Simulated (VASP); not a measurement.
# ScF (R3m) in VASP: single point with PBE

Aim: the single point of ScF with PBE.

Program: VASP 6.6.1. These are calculated values, not measurements. Logs are shortened: lines on timing, memory, paths and dates and some standing lists are left out, and cuts for length are marked.

### Step 1. The cell of the first run

Symmetry: R3m, No. 160, trigonal system. The conventional cell has a = 3.411 Å, b = 3.411 Å, c = 18.410 Å, α = 90.00°, β = 90.00°, γ = 120.00°. Sc (site symmetry 3m) has 4 F at 2.16 to 2.50 Å within 2.9 Å. Within 3.0 Å of Sc (site symmetry 3m) lie 3 F at 2.26 Å. Within 3.0 Å of F (site symmetry 3m) lie 4 Sc at 2.26 to 2.50 Å and 3 F at 2.56 Å. Within 2.9 Å of F (site symmetry 3m) lie 3 Sc at 2.16 Å and 3 F at 2.56 Å.

The cell was generated, and may not be a known phase.

### Step 2. Single point, PBE

Contents of INCAR:

```
ALGO = Normal ; EDIFF = 1E-6
ENCUT = 600 ; GGA = PE
GGA_COMPAT = F ; ISIF = 2
ISMEAR = 0 ; LASPH = T
LCHARG = F ; LREAL = F
LWAVE = F ; NBANDS = 26
NELM = 120 ; PREC = Accurate
SIGMA = 0.1
```

Contents of KPOINTS:

```
k-points
0
Gamma
  6 6 6
```

Contents of POSCAR:

```
ScF
1.0
    1.7054663384      0.9846514496      6.1366998111
   -1.7054663384      0.9846514496      6.1366998111
    0.0000000000     -1.9693028991      6.1366998111
Sc F
2 2
Direct
    0.1701041409      0.1701041409      0.1701041409
    0.7000781356      0.7000781356      0.7000781356
    0.3061653060      0.3061653060      0.3061653060
    0.8843139275      0.8843139275      0.8843139275
```

Potentials or basis: VASP PAW PBE potentials, release 64 (Sc_sv, F).

Launch:

```sh
> cat potpaw_PBE.64/Sc_sv/POTCAR potpaw_PBE.64/F/POTCAR > POTCAR
> mpirun -np 1 vasp_std > vasp.out
```

OUTCAR:

```text
EDIFF = 1E-6
   ENCUT = 600
   GGA = PE
   ISIF = 2
   ISMEAR = 0
   LASPH = T
   LREAL = F
   NELM = 120
   PREC = Accurate

 ion  position               nearest neighbor table
   1  0.170  0.170  0.170-   4 2.16   4 2.16   4 2.16   3 2.50   2 3.20   2 3.20   2 3.20
   2  0.700  0.700  0.700-   3 2.26   3 2.26   3 2.26   1 3.20   1 3.20   1 3.20
   3  0.306  0.306  0.306-   2 2.26   2 2.26   2 2.26   1 2.50
   4  0.884  0.884  0.884-   1 2.16   1 2.16   1 2.16

  LATTYP: Found a trigonal (rhomboedric) cell.
 ALAT       =     6.4449389819
 COS(alpha) =     0.8599514297

  Lattice vectors:

 A1 = (   1.7054663384,   0.9846514496,   6.1366998111)
 A2 = (  -1.7054663384,   0.9846514496,   6.1366998111)
 A3 = (   0.0000000000,  -1.9693028991,   6.1366998111)

Analysis of symmetry for initial positions (statically):
=====================================================================
 Subroutine PRICEL returns:
 Original cell was already a primitive cell.

 Routine SETGRP: Setting up the symmetry group for a
 trigonal (rhombohedral) supercell.

 Subroutine GETGRP returns: Found  6 space group operations
 (whereof  6 operations were pure point group operations)
 out of a pool of 12 trial point group operations.

The static configuration has the point symmetry C_3v.

Analysis of symmetry for dynamics (positions and initial velocities):
=====================================================================
 Subroutine PRICEL returns:
 Original cell was already a primitive cell.

 Routine SETGRP: Setting up the symmetry group for a
 trigonal (rhombohedral) supercell.

 Subroutine GETGRP returns: Found  6 space group operations
 (whereof  6 operations were pure point group operations)
 out of a pool of 12 trial point group operations.

The dynamic configuration has the point symmetry C_3v.

 Subroutine INISYM returns: Found  6 space group operations
 (whereof  6 operations are pure point group operations),
 and found     1 'primitive' translations

----------------------------------------------------------------------------------------

                                     Primitive cell

  volume of cell :      61.8318

  direct lattice vectors                    reciprocal lattice vectors
     1.705466338  0.984651450  6.136699811     0.293174945  0.169264633  0.054318012
    -1.705466338  0.984651450  6.136699811    -0.293174945  0.169264633  0.054318012
     0.000000000 -1.969302899  6.136699811     0.000000000 -0.338529267  0.054318012

  length of vectors
     6.444938982  6.444938982  6.444938982     0.342859317  0.342859317  0.342859317

  position of ions in fractional coordinates (direct lattice)
     0.170104141  0.170104141  0.170104141
     0.700078136  0.700078136  0.700078136
     0.306165306  0.306165306  0.306165306
     0.884313928  0.884313928  0.884313928

  ion indices of the primitive-cell ions
   primitive index   ion index
                 1           1
                 2           2
                 3           3
                 4           4

----------------------------------------------------------------------------------------

 KPOINTS: k-points

Automatic generation of k-mesh.
 Grid dimensions read from file:
 generate k-points for:    6    6    6

 Generating k-lattice:

  Cartesian coordinates                     Fractional coordinates (reciprocal lattice)
     0.048862491  0.028210772  0.009053002     0.166666667 -0.000000000 -0.000000000
    -0.048862491  0.028210772  0.009053002    -0.000000000  0.166666667 -0.000000000
     0.000000000 -0.056421544  0.009053002     0.000000000  0.000000000  0.166666667

  Length of vectors
     0.057143219  0.057143219  0.057143219

  Shift w.r.t. Gamma in fractional coordinates (k-lattice)
     0.000000000  0.000000000  0.000000000

 Subroutine IBZKPT returns following result:
 ===========================================

 Found     32 irreducible k-points:

 Following reciprocal coordinates:
            Coordinates               Weight
  0.000000  0.000000  0.000000      1.000000
  0.166667  0.000000  0.000000      6.000000
  0.333333 -0.000000  0.000000      6.000000
  0.500000  0.000000  0.000000      3.000000
  0.166667  0.166667  0.000000      6.000000
  0.333333  0.166667  0.000000     12.000000
[... 16 lines left out ...]
  0.500000  0.500000  0.166667      6.000000
 -0.333333  0.500000  0.166667     12.000000
 [... further k-points ...]
   k-points           NKPTS =     32   k-points in BZ     NKDIM =     32   number of bands    NBANDS=     26
   number of dos      NEDOS =    301   number of ions     NIONS =      4
   total plane-waves  NPLWV = 157464
   dimension x,y,z NGX =    54 NGY =   54 NGZ =   54
   dimension x,y,z NGXF=   108 NGYF=  108 NGZF=  108
   ions per type =               2   2
   NGX,Y,Z   is equivalent  to a cutoff of  13.93, 13.93, 13.93 a.u.
   NGXF,Y,Z  is equivalent  to a cutoff of  27.86, 27.86, 27.86 a.u.
 SYSTEM =  unknown system
   PREC   = accura    normal or accurate (medium, high low for compatibility)
   ISTART =      0    job   : 0-new  1-cont  2-samecut
   ICHARG =      2    charge: 1-file 2-atom 10-const
   ISPIN  =      1    spin polarized calculation?
   LNONCOLLINEAR =      F non collinear calculations
   LSORBIT =      F    spin-orbit coupling
   LASPH  =      T    aspherical Exc in radial PAW
   ENCUT  =  600.0 eV  44.10 Ry    6.64 a.u.  12.87 12.87 12.87*2*pi/ulx,y,z
   NELM   =    120;   NELMIN=  2; NELMDL= -5     # of ELM steps
   EDIFF  = 0.1E-05   stopping-criterion for ELM
   LREAL  =      F    real-space projection
   EDIFFG = 0.1E-04   stopping-criterion for IOM
   NSW    =      0    number of steps for IOM
   IBRION =     -1    ionic relax: 0-MD 1-quasi-New 2-CG
   NFREE  =      0    steps in history (QN), initial steepest desc. (CG)
   ISIF   =      2    stress and relaxation
   ISYM   =      2    0-nonsym 1-usesym 2-fastsym
   POTIM  = 0.5000    time-step for ionic-motion
   TEBEG  =    0.0;   TEEND  =   0.0 temperature during run
   PSTRESS=    0.0 pullay stress
   NELECT =      36.0000    total number of electrons
   NUPDOWN=      -1.0000    fix difference up-down
   EMIN   =  10.00;   EMAX   =-10.00  energy-range for DOS
   EFERMI =   0.00;   METHOD = LEGACY
   ISMEAR =     0;   SIGMA  =   0.10  broadening in eV -4-tet -1-fermi 0-gaus
   EFERMI_NEDOS =   21; number of points for ismear=-14 and -15
   IALGO  =     38    algorithm
   IMIX   =      4    mixing-type and parameters
     AMIX     =   0.40;   BMIX     =  1.00
     AMIX_MAG =   1.60;   BMIX_MAG =  1.00
  volume/ion in A,a.u.               =      15.46       104.32
  Fermi-wavevector in a.u.,A,eV,Ry     =   1.367010  2.583275 25.425434  1.868717
  Thomas-Fermi vector in A             =   2.493100
   LORBIT       =      0    0 simple, 1 ext, 2 COOP (PROOUT), +10 PAW based schemes
   GGA     = PE    functional components
   LHFCALC =     F    Hartree Fock is set to
   AEXX    =    0.0000 exact exchange contribution
   IVDW    =     0    specifies the selected vdW correction
   LEPSILON=     F    determine dielectric tensor
   LRPA    =     F    only Hartree local field effects (RPA)
 non-spin polarized calculation
 Gauss-broadening in eV      SIGMA  =   0.10
  energy-cutoff  :      600.00
  volume of cell :       61.83
 maximum number of plane-waves:      2080
 NGX is ok and might be reduce to    54

 number of electron      36.0000003 magnetization

 Free energy of the ion-electron system (eV)
  ---------------------------------------------------
  ext. energy  EPLUGINS =         0.00000000
  ---------------------------------------------------
  free energy    TOTEN  =       -25.60185077 eV

  energy without entropy =      -25.57271271  energy(sigma->0) =      -25.58728174

 E-fermi :   4.8723     XC(G=0): -10.1929

 val. band max:        4.8715688971   @ k =  -0.1667   0.1667   0.0000
 cond. band min:       4.8733321847   @ k =  -0.3333   0.3333   0.1667
 fundamental gap:      0.0017632877
 Fermi energy:         4.8722718967

 k-point     1 :       0.0000    0.0000    0.0000
  band No.  band energies     occupation
      1     -45.4336      2.00000
      2     -45.2980      2.00000
      3     -24.3359      2.00000
      4     -24.0200      2.00000
      5     -24.0200      2.00000
      6     -24.0116      2.00000
[... 18 lines left out ...]
     25       7.4414      0.00000
     26       8.1283      0.00000

 k-point     2 :       0.1667    0.0000    0.0000
  band No.  band energies     occupation
      1     -45.4254      2.00000
      2     -45.2921      2.00000
      3     -24.3254      2.00000
      4     -24.1878      2.00000
      5     -24.0355      2.00000
      6     -23.9557      2.00000
[... 18 lines left out ...]
     25       7.5615      0.00000
     26       7.6093      0.00000

 k-point     3 :       0.3333   -0.0000    0.0000
  band No.  band energies     occupation
      1     -45.4089      2.00000
      2     -45.2805      2.00000
      3     -24.5132      2.00000
      4     -24.1615      2.00000
      5     -24.0662      2.00000
      6     -24.0459      2.00000
[... 18 lines left out ...]
     25       7.7774      0.00000
     26       8.0075      0.00000

 k-point     4 :       0.5000    0.0000    0.0000
  band No.  band energies     occupation
      1     -45.4006      2.00000
      2     -45.2747      2.00000
      3     -24.6223      2.00000
      4     -24.1719      2.00000
      5     -24.0814      2.00000
      6     -24.0166      2.00000
[... 18 lines left out ...]
     25       7.8822      0.00000
     26       8.2548      0.00000
[... 496 lines left out ...]
      1     -45.4007      2.00000
      2     -45.2747      2.00000
      3     -24.5899      2.00000
      4     -24.1761      2.00000
      5     -24.1193      2.00000
      6     -24.0219      2.00000
[... 18 lines left out ...]
     25       7.9134      0.00000
     26       7.9974      0.00000

 k-point    23 :       0.5000    0.5000    0.1667
  band No.  band energies     occupation
      1     -45.4088      2.00000
      2     -45.2806      2.00000
      3     -24.5245      2.00000
      4     -24.1682      2.00000
      5     -24.0669      2.00000
      6     -24.0434      2.00000
[... 18 lines left out ...]
     25       7.7451      0.00000
     26       8.1480      0.00000

 k-point    24 :      -0.3333    0.5000    0.1667
  band No.  band energies     occupation
      1     -45.4007      2.00000
      2     -45.2747      2.00000
      3     -24.5939      2.00000
      4     -24.1862      2.00000
      5     -24.1186      2.00000
      6     -24.0186      2.00000
[... 18 lines left out ...]
     25       7.7404      0.00000
     26       8.0977      0.00000

 [... further k-points ...]
[... 5 lines left out ...]
  --------------------------------------------------------------------------------------
  -------------------------------------------------------------------------------------
  Total        0.0837925      0.0837925      1.8534839      0.0000000      0.0000000      0.0000000
  in kB        2.1712217      2.1712217     48.0272372      0.0000000      0.0000000      0.0000000
  external PRESSURE =      17.4565602 kB  Pullay stress =       0.0000000 kB

 VOLUME and BASIS-vectors are now :
 -----------------------------------------------------------------------------
  energy-cutoff  :      600.00
  volume of cell :       61.83
      direct lattice vectors                 reciprocal lattice vectors
     1.705466338  0.984651450  6.136699811     0.293174945  0.169264633  0.054318012
    -1.705466338  0.984651450  6.136699811    -0.293174945  0.169264633  0.054318012
     0.000000000 -1.969302899  6.136699811     0.000000000 -0.338529267  0.054318012

 POSITION                                       TOTAL-FORCE (eV/Angst)
 -----------------------------------------------------------------------------------
      0.00000      0.00000      3.13163         0.000000     -0.000000     -0.112161
      0.00000      0.00000     12.88851         0.000000     -0.000000     -0.115304
      0.00000      0.00000      5.63653         0.000000      0.000000      0.238161
      0.00000      0.00000     16.28031         0.000000     -0.000000     -0.010697
 -----------------------------------------------------------------------------------
    total drift:                               -0.000000     -0.000000      0.000634

  FREE ENERGIE OF THE ION-ELECTRON SYSTEM (eV)
  ---------------------------------------------------
  free  energy   TOTEN  =       -25.6018507694 eV

  energy  without entropy=      -25.5727127142  energy(sigma->0) =      -25.58728174
```

It took 3.4 min on 1 thread of Intel Xeon 8481C, shared host; peak memory 0.4 GiB.

Results:

```yaml
Free_energy: -25.6019 eV
Pressure: 1.7 GPa
Largest_force: 0.238 eV/Å
Band_gap_on_the_k_mesh: zero (bands 18 and 19 overlap by 0.31 eV)
```

Forces on the atoms (eV/Å):
```
Sc   0.000  0.000 -0.112
Sc   0.000  0.000 -0.115
F    0.000  0.000  0.238
F    0.000  0.000 -0.011
```
